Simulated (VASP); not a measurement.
# Dy3Be2Se (P6/mmm) in VASP: notebook

Dy3Be2Se is run at these levels: PBE; tasks: relaxation of cell and atoms, single point.

Everything below comes from runs of VASP 6.6.1. Logs are shortened: lines on timing, memory, paths and dates and some standing lists are left out, and cuts for length are marked.

### Step 1. The cell of the first run

The structure is hexagonal, space group P6/mmm (No. 191). The conventional cell has a = 5.042 Å, b = 5.042 Å, c = 5.653 Å, α = 90.00°, β = 90.00°, γ = 120.00°. Within 3.7 Å of Dy (site symmetry -6m2) lie 2 Be at 2.83 Å and 3 Dy at 2.91 Å and 3 Se at 2.91 Å. Dy (site symmetry 6/mmm) has 2 Se at 2.83 Å and 6 Be at 2.91 Å within 3.7 Å. Within 3.7 Å of Be (site symmetry -6m2) lie 5 Dy at 2.83 to 2.91 Å and 3 Be at 2.91 Å. Within 3.7 Å of Se (site symmetry 6/mmm) lie 8 Dy at 2.83 to 2.91 Å.

The cell was generated, and may not be a known phase.

### Step 2. Relaxation of cell and atoms, PBE

Input file INCAR:

```
SYSTEM = Dy3Be2Se
PREC = Accurate
ENCUT = 600
EDIFF = 1E-7
ISMEAR = 0
SIGMA = 0.1
LREAL = .False.
LASPH = .True.
NELM = 200
ALGO = Normal
ISIF = 3
LWAVE = .False.
LCHARG = .False.
GGA = PE
IBRION = 2
NSW = 90
EDIFFG = -0.04
GGA_COMPAT = .False.
NELMIN = 4
LMAXMIX = 6
```

Input file KPOINTS:

```
regular mesh
0
Gamma
  6 6 4
  0 0 0
```

Input file POSCAR:

```
Dy3Be2Se
1.0
    5.0418968442      0.0000000000      0.0000000000
   -2.5209484221      4.3664107504      0.0000000000
    0.0000000000      0.0000000000      5.6530421970
Dy Be Se
3 2 1
Direct
    0.3333333333      0.6666666667      0.0000000000
    0.6666666667      0.3333333333      0.0000000000
    0.0000000000      0.0000000000      0.5000000000
    0.3333333333      0.6666666667      0.5000000000
    0.6666666667      0.3333333333      0.5000000000
    0.0000000000      0.0000000000      0.0000000000
```

Potentials or basis: VASP PAW PBE potentials, release 64 (Dy_3, Be, Se), 4f in core.

Launch:

```
$ cat potpaw_PBE.64/Dy_3/POTCAR potpaw_PBE.64/Be/POTCAR potpaw_PBE.64/Se/POTCAR > POTCAR
$ mpirun -np 1 vasp_std > vasp.out
```

OUTCAR:

```text
SYSTEM = Dy3Be2Se
   PREC = Accurate
   ENCUT = 600
   EDIFF = 1E-7
   ISMEAR = 0
   LREAL = .False.
   LASPH = .True.
   NELM = 200
   ISIF = 3
   GGA = PE
   IBRION = 2
   NSW = 90
   EDIFFG = -0.04
   NELMIN = 4

 ion  position               nearest neighbor table
   1  0.333  0.667  0.000-   4 2.83   4 2.83   6 2.91   2 2.91   2 2.91   6 2.91   6 2.91   2 2.91

   2  0.667  0.333  0.000-   5 2.83   5 2.83   6 2.91   1 2.91   1 2.91   6 2.91   6 2.91   1 2.91

   3  0.000  0.000  0.500-   6 2.83   6 2.83   4 2.91   5 2.91   5 2.91   4 2.91   5 2.91   4 2.91

   4  0.333  0.667  0.500-   1 2.83   1 2.83   3 2.91   3 2.91   3 2.91
   5  0.667  0.333  0.500-   2 2.83   2 2.83   3 2.91   3 2.91   3 2.91
   6  0.000  0.000  0.000-   3 2.83   3 2.83   1 2.91   2 2.91   2 2.91   1 2.91   2 2.91   1 2.91

  LATTYP: Found a hexagonal cell.
 ALAT       =     5.0418968442
 C/A-ratio  =     1.1212133789

  Lattice vectors:

 A1 = (   5.0418968442,   0.0000000000,   0.0000000000)
 A2 = (  -2.5209484221,   4.3664107504,   0.0000000000)
 A3 = (   0.0000000000,   0.0000000000,   5.6530421970)

Analysis of symmetry for initial positions (statically):
=====================================================================
 Subroutine PRICEL returns:
 Original cell was already a primitive cell.

 Routine SETGRP: Setting up the symmetry group for a
 hexagonal supercell.

 Subroutine GETGRP returns: Found 24 space group operations
 (whereof 24 operations were pure point group operations)
 out of a pool of 24 trial point group operations.

The static configuration has the point symmetry D_6h.

Analysis of symmetry for dynamics (positions and initial velocities):
=====================================================================
 Subroutine PRICEL returns:
 Original cell was already a primitive cell.

 Routine SETGRP: Setting up the symmetry group for a
 hexagonal supercell.

 Subroutine GETGRP returns: Found 24 space group operations
 (whereof 24 operations were pure point group operations)
 out of a pool of 24 trial point group operations.

The dynamic configuration has the point symmetry D_6h.

 Subroutine INISYM returns: Found 24 space group operations
 (whereof 24 operations are pure point group operations),
 and found     1 'primitive' translations

----------------------------------------------------------------------------------------

                                     Primitive cell

  volume of cell :     124.4517

  direct lattice vectors                    reciprocal lattice vectors
     5.041896844  0.000000000  0.000000000     0.198338052  0.114510528  0.000000000
    -2.520948422  4.366410750  0.000000000     0.000000000  0.229021056  0.000000000
     0.000000000  0.000000000  5.653042197     0.000000000  0.000000000  0.176895902

  length of vectors
     5.041896844  5.041896844  5.653042197     0.229021056  0.229021056  0.176895902

  position of ions in fractional coordinates (direct lattice)
     0.333333333  0.666666667  0.000000000
     0.666666667  0.333333333  0.000000000
     0.000000000  0.000000000  0.500000000
     0.333333333  0.666666667  0.500000000
     0.666666667  0.333333333  0.500000000
     0.000000000  0.000000000  0.000000000

  ion indices of the primitive-cell ions
   primitive index   ion index
                 1           1
                 2           2
                 3           3
                 4           4
                 5           5
                 6           6

----------------------------------------------------------------------------------------

 KPOINTS: regular mesh
[... 73 lines left out ...]
   TEBEG  =    0.0;   TEEND  =   0.0 temperature during run
   PSTRESS=    0.0 pullay stress
   NELECT =      37.0000    total number of electrons
   NUPDOWN=      -1.0000    fix difference up-down
   EMIN   =  10.00;   EMAX   =-10.00  energy-range for DOS
   EFERMI =   0.00;   METHOD = LEGACY
   ISMEAR =     0;   SIGMA  =   0.10  broadening in eV -4-tet -1-fermi 0-gaus
   EFERMI_NEDOS =   21; number of points for ismear=-14 and -15
   IALGO  =     38    algorithm
   IMIX   =      4    mixing-type and parameters
     AMIX     =   0.40;   BMIX     =  1.00
     AMIX_MAG =   1.60;   BMIX_MAG =  1.00
  volume/ion in A,a.u.               =      20.74       139.97
  Fermi-wavevector in a.u.,A,eV,Ry     =   1.092635  2.064781 16.243335  1.193851
  Thomas-Fermi vector in A             =   2.228905
   LORBIT       =      0    0 simple, 1 ext, 2 COOP (PROOUT), +10 PAW based schemes
   GGA     = PE    functional components
   LHFCALC =     F    Hartree Fock is set to
   AEXX    =    0.0000 exact exchange contribution
   IVDW    =     0    specifies the selected vdW correction
   LEPSILON=     F    determine dielectric tensor
   LRPA    =     F    only Hartree local field effects (RPA)
 conjugate gradient relaxation of ions
 non-spin polarized calculation
 Gauss-broadening in eV      SIGMA  =   0.10
  energy-cutoff  :      600.00
  volume of cell :      124.45
 maximum number of plane-waves:      4206
   NGX = 21   NGY = 21   NGZ = 23

--------------------------------------- Ionic step        1  -------------------------------------------

 number of electron      37.0000002 magnetization

 Free energy of the ion-electron system (eV)
  ---------------------------------------------------
  ext. energy  EPLUGINS =         0.00000000
  ---------------------------------------------------
  free energy    TOTEN  =       -25.17520838 eV

  energy without entropy =      -25.16238315  energy(sigma->0) =      -25.16879577

------------------------ aborting loop because EDIFF is reached ----------------------------------------

  FORCE on cell =-STRESS in cart. coord.  units (eV):
  Direction    XX          YY          ZZ          XY          YZ          ZX
  --------------------------------------------------------------------------------------
  -------------------------------------------------------------------------------------
  Total        0.6898965      0.6898965      0.3202813      0.0000000     -0.0000000      0.0000000
  in kB        8.8816515      8.8816515      4.1232657      0.0000000     -0.0000000      0.0000000
  external PRESSURE =       7.2955229 kB  Pullay stress =       0.0000000 kB

 VOLUME and BASIS-vectors are now :
 -----------------------------------------------------------------------------
  energy-cutoff  :      600.00
  volume of cell :      124.45
      direct lattice vectors                 reciprocal lattice vectors
     5.041896844  0.000000000  0.000000000     0.198338052  0.114510528  0.000000000
    -2.520948422  4.366410750  0.000000000     0.000000000  0.229021056  0.000000000
     0.000000000  0.000000000  5.653042197     0.000000000  0.000000000  0.176895902

 POSITION                                       TOTAL-FORCE (eV/Angst)
 -----------------------------------------------------------------------------------
     -0.00000      2.91094      0.00000         0.000000      0.000000     -0.000000
      2.52095      1.45547      0.00000        -0.000000      0.000000      0.000000
      0.00000      0.00000      2.82652        -0.000000      0.000000     -0.000000
     -0.00000      2.91094      2.82652         0.000000     -0.000000     -0.000000
      2.52095      1.45547      2.82652        -0.000000      0.000000      0.000000
      0.00000      0.00000      0.00000        -0.000000      0.000000     -0.000000
 -----------------------------------------------------------------------------------
    total drift:                                0.000000     -0.000000      0.000000

  FREE ENERGIE OF THE ION-ELECTRON SYSTEM (eV)
  ---------------------------------------------------
  free  energy   TOTEN  =       -25.1752083813 eV

  energy  without entropy=      -25.1623831506  energy(sigma->0) =      -25.16879577

--------------------------------------- Ionic step        2  -------------------------------------------

 number of electron      37.0000003 magnetization

 Free energy of the ion-electron system (eV)
  ---------------------------------------------------
  ext. energy  EPLUGINS =         0.00000000
  ---------------------------------------------------
  free energy    TOTEN  =       -25.17871245 eV

  energy without entropy =      -25.16532688  energy(sigma->0) =      -25.17201967

 E-fermi :   4.5367     XC(G=0): -10.2076

 val. band max:        4.5172256442   @ k =   0.0000   0.0000   0.0000
 cond. band min:       4.5422188744   @ k =   0.5000  -0.0000   0.2500
 fundamental gap:      0.0249932301
 Fermi energy:         4.5366593404

 k-point     1 :       0.0000    0.0000    0.0000
  band No.  band energies     occupation
      1     -19.7610      2.00000
      2     -19.7610      2.00000
      3     -19.2196      2.00000
      4     -19.1152      2.00000
      5     -19.1152      2.00000
      6     -18.9272      2.00000
[... 514 lines left out ...]
     21       4.4252      1.88503
     22       5.0994      0.00000

------------------------ aborting loop because EDIFF is reached ----------------------------------------

  FORCE on cell =-STRESS in cart. coord.  units (eV):
  Direction    XX          YY          ZZ          XY          YZ          ZX
  --------------------------------------------------------------------------------------
  -------------------------------------------------------------------------------------
  Total       -0.0929748     -0.0929748     -0.1186783      0.0000000     -0.0000000     -0.0000000
  in kB       -1.1807374     -1.1807374     -1.5071601      0.0000000     -0.0000000     -0.0000000
  external PRESSURE =      -1.2895450 kB  Pullay stress =       0.0000000 kB

 VOLUME and BASIS-vectors are now :
 -----------------------------------------------------------------------------
  energy-cutoff  :      600.00
  volume of cell :      126.16
      direct lattice vectors                 reciprocal lattice vectors
     5.069864613  0.000000000  0.000000000     0.197243926  0.113878834  0.000000000
    -2.534932306  4.390631548  0.000000000     0.000000000  0.227757667  0.000000000
     0.000000000 -0.000000000  5.667599928     0.000000000 -0.000000000  0.176441530

 POSITION                                       TOTAL-FORCE (eV/Angst)
 -----------------------------------------------------------------------------------
     -0.00000      2.92709      5.66760        -0.000000      0.000000      0.000000
      2.53493      1.46354      0.00000         0.000000     -0.000000      0.000000
      5.06986     -0.00000      2.83380         0.000000      0.000000      0.000000
     -0.00000      2.92709      2.83380        -0.000000      0.000000      0.000000
      2.53493      1.46354      2.83380         0.000000     -0.000000     -0.000000
      5.06986     -0.00000      5.66760        -0.000000     -0.000000      0.000000
 -----------------------------------------------------------------------------------
    total drift:                                0.000000     -0.000000     -0.000000

  FREE ENERGIE OF THE ION-ELECTRON SYSTEM (eV)
  ---------------------------------------------------
  free  energy   TOTEN  =       -25.1787124525 eV

  energy  without entropy=      -25.1653268812  energy(sigma->0) =      -25.17201967

 reached required accuracy - stopping structural energy minimisation
```

Wall time 92 s (1 thread of Intel Xeon 6975P-C (Granite Rapids), shared host); peak memory 0.32 GiB.

What came out:

```
Free energy                           : -25.1787 eV
Relaxed volume                        : 21.03 Å³/atom
Relaxed cell                          : a = 5.070 Å, b = 5.070 Å, c = 5.668 Å, α = 90.00°, β = 90.00°, γ = 120.00°
Space group after relaxing (to 0.1 Å) : P6/mmm (No. 191)
Energy gained by relaxing             : 0.6 meV/atom
Ionic steps                           : 2
Pressure after relaxing               : -0.1 GPa
Band gap on the k mesh                : zero (an odd number of electrons rules out a gap without spin polarisation)
```

Step by step:
```csv
step,energy change (eV),largest force (eV/Å),pressure (GPa),volume (Å³)
1,0.0000,0.0000,0.73,124.45
2,-0.0035,0.0000,-0.13,126.16
```

Final structure:
```yaml
crystal:
  lattice:
    - [5.06986, 0.00000, 0.00000]
    - [-2.53493, 4.39063, 0.00000]
    - [0.00000, 0.00000, 5.66760]
  atoms:
    - { symbol: Dy, position: [0.33333, 0.66667, 0.00000] }
    - { symbol: Dy, position: [0.66667, 0.33333, 0.00000] }
    - { symbol: Dy, position: [0.00000, 0.00000, 0.50000] }
    - { symbol: Be, position: [0.33333, 0.66667, 0.50000] }
    - { symbol: Be, position: [0.66667, 0.33333, 0.50000] }
    - { symbol: Se, position: [0.00000, 0.00000, 0.00000] }
```

Caveat: spin-orbit coupling is left out, which moves the levels of the heavy elements; the 4f electrons are frozen in the core, so they carry no moment and show no levels; the run has no spin polarisation. With open d or f shells a metallic result of PBE can be an artefact of self-interaction; +U or a hybrid may open a gap.

### Step 3. Single point, PBE

This run uses another cell than the first one, of 20.85 Å³/atom.

Input file INCAR:

```
PREC = Accurate
ENCUT = 600
EDIFF = 1E-6
ISMEAR = 0
SIGMA = 0.1
LREAL = F
LASPH = T
NELM = 200
ALGO = Normal
ISIF = 2
LWAVE = F
LCHARG = F
GGA = PE
NBANDS = 28
GGA_COMPAT = F
LMAXMIX = 6
```

Input file KPOINTS:

```
regular mesh
0
Gamma
  12 12 8
```

Edit POSCAR of step 2 so:

```diff
@@ -2,5 +2,5 @@
 1.0
-    5.0418968442      0.0000000000      0.0000000000
-   -2.5209484221      4.3664107504      0.0000000000
-    0.0000000000      0.0000000000      5.6530421970
+    5.0528907013      0.0000000000      0.0000000000
+   -2.5264453506      4.3759317099      0.0000000000
+    0.0000000000      0.0000000000      5.6582066550
 Dy Be Se
```

Potentials or basis: VASP PAW PBE potentials, release 64 (Dy_3, Be, Se), 4f in core.

Launch:

```
$ cat potpaw_PBE.64/Dy_3/POTCAR potpaw_PBE.64/Be/POTCAR potpaw_PBE.64/Se/POTCAR > POTCAR
$ mpirun -np 1 vasp_std > vasp.out
```

It took 3.3 min on 1 thread of Intel Xeon 6975P-C (Granite Rapids), shared host; peak memory 0.54 GiB.

It converged, with:

```
Free energy            : -25.1453 eV
Pressure               : 0.4 GPa
Band gap on the k mesh : zero (an odd number of electrons rules out a gap without spin polarisation)
```

Stress tensor (GPa, compression positive):
```
0.41 0.00 0.00
0.00 0.41 0.00
0.00 0.00 0.28
```

Levels at points of the mesh, in eV from the Fermi level:
```csv
k point,band 15,band 16,band 17,band 18,band 19,band 20,band 21,band 22
"(0.00, 0.00, 0.00)",-1.58,-1.58,-0.24,-0.04,0.20,0.20,0.36,0.36
"(0.50, 0.00, 0.00)",-3.65,-1.38,-1.32,-1.07,-0.51,0.07,0.91,1.11
"(0.00, 0.00, 0.50)",-2.60,-2.19,-2.19,0.24,0.88,1.23,1.23,1.40
"(0.50, 0.00, 0.50)",-3.30,-1.95,-1.52,-1.46,-0.17,0.14,0.76,1.10
```

Caveat: spin-orbit coupling is left out, which moves the levels of the heavy elements; the 4f electrons are frozen in the core, so they carry no moment and show no levels; the run has no spin polarisation.

The gap in the log of VASP goes by the Fermi energy; the results here count the filled bands.